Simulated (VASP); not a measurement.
Here is a VASP 6.6.1 calculation.

File INCAR:

```
SYSTEM = Fe
  PREC = Accurate
  ENCUT = 520
  EDIFF = 1E-6
  ISMEAR = -1
  SIGMA = 0.1
  LREAL = .FALSE.
  LASPH = .TRUE.
  NELM = 60
  ALGO = Normal
  ISIF = 2
  LWAVE = .FALSE.
  LCHARG = .FALSE.
  GGA = PS
  NBANDS = 10
```

The input KPOINTS:

```
regular mesh
0
G
  18 18 18
  0 0 0
```

The input POSCAR:

```
Fe
1.0
    0.0000000000      1.6322761964      1.6322761964
    1.6322761964      0.0000000000      1.6322761964
    1.6322761964      1.6322761964      0.0000000000
Fe
1
Direct
    0.0000000000      0.0000000000      0.0000000000
```

Potentials or basis: VASP PAW PBE potentials, release 64 (Fe).

The run is started by

```bash
$ cat potpaw_PBE.64/Fe/POTCAR > POTCAR
$ mpirun -np 1 vasp_std > vasp.out
```

**Question.** Predict the band gap on the k mesh.

**Answer.** Zero (band 4 reaches 10.26 eV, above the bottom of band 5 at 7.73 eV).

**Question.** What does it give for the pressure?

**Answer.** 53.7 GPa.

Caveat: the PAW data sets were made with another functional, which shifts forces and pressure a little; the run has no spin polarisation. Spin polarisation is off, so any magnetic state and its effect on volume and gap are missing.

The PBEsol single point behind this took 6.8 s (wall time) on one MPI rank of AMD EPYC 9R45 (Zen 5). The host was shared with other jobs, which can slow a run.
